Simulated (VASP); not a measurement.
# ScAl3As4 (P3m1) in VASP: further runs, part 2 of 2

VASP 6.6.1.

## (3) Single point, PBE

This run uses another cell than the first one, of 24.59 Å³/atom.

File INCAR:

```
PREC = Accurate
ENCUT = 500
EDIFF = 1E-6
ISMEAR = 0
SIGMA = 0.1
LREAL = False
LASPH = True
NELM = 120
ALGO = Normal
ISIF = 2
LWAVE = False
LCHARG = False
GGA = PE
NBANDS = 30
GGA_COMPAT = False
```

File KPOINTS:

```
Automatic mesh
0
Gamma
  6 6 2
```

File POSCAR:

```
ScAl3As4
1.0
    4.0842641963      0.0000000000      0.0000000000
   -2.0421320981      3.5370765498      0.0000000000
    0.0000000000      0.0000000000     13.6164301310
Sc Al As
1 3 4
Direct
    0.0000000000      0.0000000000      0.2477714293
    0.0000000000      0.0000000000      0.7482942097
    0.3333333333      0.6666666667      0.9894302952
    0.3333333333      0.6666666667      0.5067647749
    0.0000000000      0.0000000000      0.0503247420
    0.0000000000      0.0000000000      0.5655369864
    0.3333333333      0.6666666667      0.3258841315
    0.3333333333      0.6666666667      0.8067914110
```

Potentials or basis: VASP PAW PBE potentials, release 64 (Sc_sv, Al, As).

Run with:

```console
> cat potpaw_PBE.64/Sc_sv/POTCAR potpaw_PBE.64/Al/POTCAR potpaw_PBE.64/As/POTCAR > POTCAR
> mpirun -np 1 vasp_std > vasp.out
```

OUTCAR:

```text
PREC = Accurate
   ENCUT = 500
   EDIFF = 1E-6
   ISMEAR = 0
   LREAL = False
   LASPH = True
   NELM = 120
   ISIF = 2
   GGA = PE

 ion  position               nearest neighbor table
   1  0.000  0.000  0.248-   7 2.59   7 2.59   7 2.59   5 2.69
   2  0.000  0.000  0.748-   6 2.49   8 2.49   8 2.49   8 2.49
   3  0.333  0.667  0.989-   8 2.49   5 2.50   5 2.50   5 2.50
   4  0.333  0.667  0.507-   7 2.46   6 2.49   6 2.49   6 2.49
   5  0.000  0.000  0.050-   3 2.50   3 2.50   3 2.50   1 2.69
   6  0.000  0.000  0.566-   2 2.49   4 2.49   4 2.49   4 2.49
   7  0.333  0.667  0.326-   4 2.46   1 2.59   1 2.59   1 2.59
   8  0.333  0.667  0.807-   3 2.49   2 2.49   2 2.49   2 2.49

  LATTYP: Found a hexagonal cell.
 ALAT       =     4.0842641963
 C/A-ratio  =     3.3338759386

  Lattice vectors:

 A1 = (   4.0842641963,   0.0000000000,   0.0000000000)
 A2 = (  -2.0421320981,   3.5370765498,   0.0000000000)
 A3 = (   0.0000000000,   0.0000000000,  13.6164301310)

Analysis of symmetry for initial positions (statically):
=====================================================================
 Subroutine PRICEL returns:
 Original cell was already a primitive cell.

 Routine SETGRP: Setting up the symmetry group for a
 hexagonal supercell.

 Subroutine GETGRP returns: Found  6 space group operations
 (whereof  6 operations were pure point group operations)
 out of a pool of 24 trial point group operations.

The static configuration has the point symmetry C_3v.

Analysis of symmetry for dynamics (positions and initial velocities):
=====================================================================
 Subroutine PRICEL returns:
 Original cell was already a primitive cell.

[... 129 lines left out ...]
  volume/ion in A,a.u.               =      24.59       165.93
  Fermi-wavevector in a.u.,A,eV,Ry     =   0.962693  1.819225 12.609568  0.926777
  Thomas-Fermi vector in A             =   2.092174
   LORBIT       =      0    0 simple, 1 ext, 2 COOP (PROOUT), +10 PAW based schemes
   GGA     = PE    functional components
   LHFCALC =     F    Hartree Fock is set to
   AEXX    =    0.0000 exact exchange contribution
   IVDW    =     0    specifies the selected vdW correction
   LEPSILON=     F    determine dielectric tensor
   LRPA    =     F    only Hartree local field effects (RPA)
 non-spin polarized calculation
 Gauss-broadening in eV      SIGMA  =   0.10
  energy-cutoff  :      500.00
  volume of cell :      196.71
 maximum number of plane-waves:      5030
 NGX is ok and might be reduce to    30

 number of electron      40.0000002 magnetization

 Free energy of the ion-electron system (eV)
  ---------------------------------------------------
  ext. energy  EPLUGINS =         0.00000000
  ---------------------------------------------------
  free energy    TOTEN  =       -40.54653397 eV

  energy without entropy =      -40.54653397  energy(sigma->0) =      -40.54653397

 E-fermi :   3.6539     XC(G=0):  -8.8607

 val. band max:        3.1176405937   @ k =   0.0000   0.0000   0.5000
 cond. band min:       4.3878083137   @ k =   0.5000   0.0000   0.5000
 fundamental gap:      1.2701677199
 Fermi energy:         3.6539045884

 k-point     1 :       0.0000    0.0000    0.0000
  band No.  band energies     occupation
      1     -46.1482      2.00000
      2     -24.7910      2.00000
      3     -24.7799      2.00000
      4     -24.7799      2.00000
      5      -8.2716      2.00000
      6      -7.7775      2.00000
[... 451 lines left out ...]
     29       7.7509      0.00000
     30       8.3742      0.00000

------------------------ aborting loop because EDIFF is reached ----------------------------------------

  FORCE on cell =-STRESS in cart. coord.  units (eV):
  Direction    XX          YY          ZZ          XY          YZ          ZX
  --------------------------------------------------------------------------------------
  -------------------------------------------------------------------------------------
  Total        0.7174713      0.7174713      0.9766417      0.0000000      0.0000000      0.0000000
  in kB        5.8437760      5.8437760      7.9547093      0.0000000      0.0000000      0.0000000
  external PRESSURE =       6.5474204 kB  Pullay stress =       0.0000000 kB

 VOLUME and BASIS-vectors are now :
 -----------------------------------------------------------------------------
  energy-cutoff  :      500.00
  volume of cell :      196.71
      direct lattice vectors                 reciprocal lattice vectors
     4.084264196  0.000000000  0.000000000     0.244842143  0.141359677  0.000000000
    -2.042132098  3.537076550  0.000000000     0.000000000  0.282719355  0.000000000
     0.000000000  0.000000000 13.616430131     0.000000000  0.000000000  0.073440688

 POSITION                                       TOTAL-FORCE (eV/Angst)
 -----------------------------------------------------------------------------------
      0.00000      0.00000      3.37376         0.000000     -0.000000     -0.069885
      0.00000      0.00000     10.18910        -0.000000     -0.000000      0.014823
     -0.00000      2.35805     13.47251        -0.000000     -0.000000      0.016471
     -0.00000      2.35805      6.90033        -0.000000     -0.000000      0.012518
      0.00000      0.00000      0.68524        -0.000000     -0.000000      0.033143
      0.00000      0.00000      7.70059        -0.000000     -0.000000     -0.015717
     -0.00000      2.35805      4.43738        -0.000000     -0.000000      0.016221
     -0.00000      2.35805     10.98562         0.000000      0.000000     -0.007574
 -----------------------------------------------------------------------------------
    total drift:                                0.000000      0.000000     -0.000423

  FREE ENERGIE OF THE ION-ELECTRON SYSTEM (eV)
  ---------------------------------------------------
  free  energy   TOTEN  =       -40.5465339700 eV

  energy  without entropy=      -40.5465339700  energy(sigma->0) =      -40.54653397
```

OSZICAR:

```text
N       E                     dE             d eps       ncg     rms          rms(c)
DAV:   1     0.271307395280E+03    0.27131E+03   -0.15544E+04   864   0.108E+03
DAV:   2    -0.118048367777E+02   -0.28311E+03   -0.27352E+03   904   0.284E+02
DAV:   3    -0.418460764783E+02   -0.30041E+02   -0.28714E+02  1208   0.822E+01
DAV:   4    -0.433315717712E+02   -0.14855E+01   -0.14801E+01  1226   0.202E+01
DAV:   5    -0.433659342196E+02   -0.34362E-01   -0.34349E-01  1128   0.294E+00    0.945E+00
DAV:   6    -0.406424337536E+02    0.27235E+01   -0.86490E+00  1400   0.193E+01    0.389E+00
DAV:   7    -0.405535526753E+02    0.88881E-01   -0.66192E-01  1230   0.440E+00    0.239E+00
DAV:   8    -0.405468119374E+02    0.67407E-02   -0.21658E-01  1184   0.217E+00    0.546E-01
DAV:   9    -0.405456241629E+02    0.11878E-02   -0.47555E-02  1258   0.158E+00    0.275E-01
DAV:  10    -0.405458923302E+02   -0.26817E-03   -0.49169E-03  1272   0.577E-01    0.141E-01
DAV:  11    -0.405463349187E+02   -0.44259E-03   -0.11914E-03  1260   0.228E-01    0.711E-02
DAV:  12    -0.405465215816E+02   -0.18666E-03   -0.78864E-04  1248   0.240E-01    0.352E-02
DAV:  13    -0.405465299189E+02   -0.83373E-05   -0.14680E-04  1298   0.101E-01    0.179E-02
DAV:  14    -0.405465338459E+02   -0.39270E-05   -0.16355E-05  1224   0.217E-02    0.736E-03
DAV:  15    -0.405465339700E+02   -0.12409E-06   -0.22171E-06   816   0.920E-03
   1 F= -.40546534E+02 E0= -.40546534E+02  d E =-.673803E-15
```

stdout:

```text
POSCAR found type information on POSCAR ScAlAs
 POSCAR found :  3 types and       8 ions
 scaLAPACK will be used
 LDA part: xc-table for (Slater+PW92), standard interpolation
 POSCAR, INCAR and KPOINTS ok, starting setup
 FFT: planning ... GRIDC
 FFT: planning ... GRID_SOFT
 FFT: planning ... GRID
 WAVECAR not read
 entering main loop
```

It took 2.3 min on 1 thread of Intel Xeon 8481C, shared host; peak memory 0.32 GiB.

What came out:

| Item | Value |
| --- | --- |
| Free energy | -40.5465 eV |
| Pressure | 0.7 GPa |
| Largest force | 0.070 eV/Å |
| Band gap on the k mesh | 1.27 eV (least direct gap 1.62 eV) |

Forces on the atoms (eV/Å):
```
Sc   0.000  0.000 -0.070
Al   0.000  0.000  0.015
Al   0.000  0.000  0.016
Al   0.000  0.000  0.013
As   0.000  0.000  0.033
As   0.000  0.000 -0.016
As   0.000  0.000  0.016
As   0.000  0.000 -0.008
```

Levels at points of the mesh, in eV from the valence-band top:
| k point | band 17 | band 18 | band 19 | band 20 | band 21 | band 22 | band 23 | band 24 |
| --- | --- | --- | --- | --- | --- | --- | --- | --- |
| (0.00, 0.00, 0.00) | -0.32 | -0.32 | -0.01 | -0.01 | 1.61 | 2.08 | 2.28 | 2.28 |
| (0.50, 0.00, 0.00) | -1.45 | -0.98 | -0.95 | -0.52 | 1.37 | 1.61 | 2.25 | 2.34 |
| (0.00, 0.00, 0.50) | -0.35 | -0.35 | 0.00 | 0.00 | 1.85 | 1.92 | 2.29 | 2.29 |
| (0.50, 0.00, 0.50) | -1.17 | -1.07 | -1.06 | -0.48 | 1.27 | 1.81 | 2.05 | 2.42 |

A k mesh can miss the band edges.

## (4) Single point, PBE

This run uses another cell than the first one, of 23.31 Å³/atom.

File INCAR:

```
SYSTEM = ScAl3As4
PREC = Accurate ; ENCUT = 500
EDIFF = 1E-6 ; ISMEAR = 0
SIGMA = 0.1 ; LREAL = .False.
LASPH = .True. ; NELM = 120
ALGO = Normal ; ISIF = 2
LWAVE = .False. ; LCHARG = .False.
GGA = PE ; NBANDS = 30
GGA_COMPAT = .False.
```

File KPOINTS:

```
regular mesh
0
Gamma
  6 6 2
  0 0 0
```

File POSCAR:

```
ScAl3As4
1.0
    4.0106255293      0.0000000000      0.0000000000
   -2.0053127647      3.4733035935      0.0000000000
    0.0000000000      0.0000000000     13.3886241477
Sc Al As
1 3 4
Direct
    0.0000000000      0.0000000000      0.0855866424
    0.0000000000      0.0000000000      0.3180879603
    0.6666666667      0.3333333333      0.5651019388
    0.3333333333      0.6666666667      0.8122444901
    0.6666666667      0.3333333333      0.2388974084
    0.0000000000      0.0000000000      0.5010892991
    0.6666666667      0.3333333333      0.7481208658
    0.3333333333      0.6666666667      0.9938713952
```

Run with:

```console
> cat potpaw_PBE.64/Sc_sv/POTCAR potpaw_PBE.64/Al/POTCAR potpaw_PBE.64/As/POTCAR > POTCAR
> mpirun -np 1 vasp_std > vasp.out
```

Run time: 1.7 min. Hardware: 1 thread of Intel Xeon 8481C, shared host; peak memory 0.32 GiB.

The run converged. Its results:

```
Free energy            : -40.8045 eV
Pressure               : 0.3 GPa
Largest force          : 0.026 eV/Å
Band gap on the k mesh : 0.81 eV (least direct gap 0.92 eV)
```

Forces on the atoms (eV/Å):
```
Sc   0.000  0.000  0.026
Al   0.000  0.000 -0.011
Al   0.000  0.000 -0.011
Al   0.000  0.000 -0.020
As   0.000  0.000 -0.005
As   0.000  0.000  0.011
As   0.000  0.000  0.022
As   0.000  0.000 -0.011
```

Stress tensor (GPa, compression positive):
```
0.19 0.00 0.00
0.00 0.19 0.00
0.00 0.00 0.38
```

Levels at points of the mesh, in eV from the valence-band top:
| k point | band 16 | band 17 | band 18 | band 19 | band 20 | band 21 | band 22 | band 23 | band 24 | band 25 |
| --- | --- | --- | --- | --- | --- | --- | --- | --- | --- | --- |
| (0.00, 0.00, 0.00) | -0.49 | -0.49 | -0.34 | 0.00 | 0.00 | 0.96 | 1.78 | 1.95 | 1.95 | 2.09 |
| (0.50, 0.00, 0.00) | -1.95 | -1.57 | -1.40 | -1.37 | -0.37 | 0.82 | 1.37 | 1.65 | 2.23 | 2.74 |
| (0.00, 0.00, 0.50) | -0.92 | -0.38 | -0.38 | -0.07 | -0.07 | 0.86 | 1.95 | 1.95 | 2.10 | 2.37 |
| (0.50, 0.00, 0.50) | -1.91 | -1.85 | -1.78 | -1.45 | -0.35 | 0.81 | 1.74 | 1.89 | 2.27 | 2.72 |

## (5) Summary

```tsv
cell	k mesh	cutoff (eV)	smearing	gap on the mesh (eV)	pressure (GPa)	largest force (eV/Å)
a = 3.965, b = 3.965, c = 13.299 Å, angles 90.0, 90.0, 120.0°, 8 atoms, atomic positions A	12 × 12 × 2	520	gaussian 0.02 eV	0.74	2.3	0.02
a = 4.084, b = 4.084, c = 13.616 Å, angles 90.0, 90.0, 120.0°, 8 atoms, atomic positions B	6 × 6 × 2	500	gaussian 0.1 eV	1.27	0.7	0.07
a = 4.011, b = 4.011, c = 13.389 Å, angles 90.0, 90.0, 120.0°, 8 atoms, atomic positions C	6 × 6 × 2	500	gaussian 0.1 eV	0.81	0.3	0.03
```

Alike in all rows: task single point; level PBE; potentials or basis VASP PAW PBE potentials, release 64 (Sc_sv, Al, As); no spin polarisation.

Caveats: semilocal functionals underestimate gaps, and a narrow one can read as zero (at least some runs).

Total energies depend on the potentials used, so only differences within one code and one set of settings carry meaning.
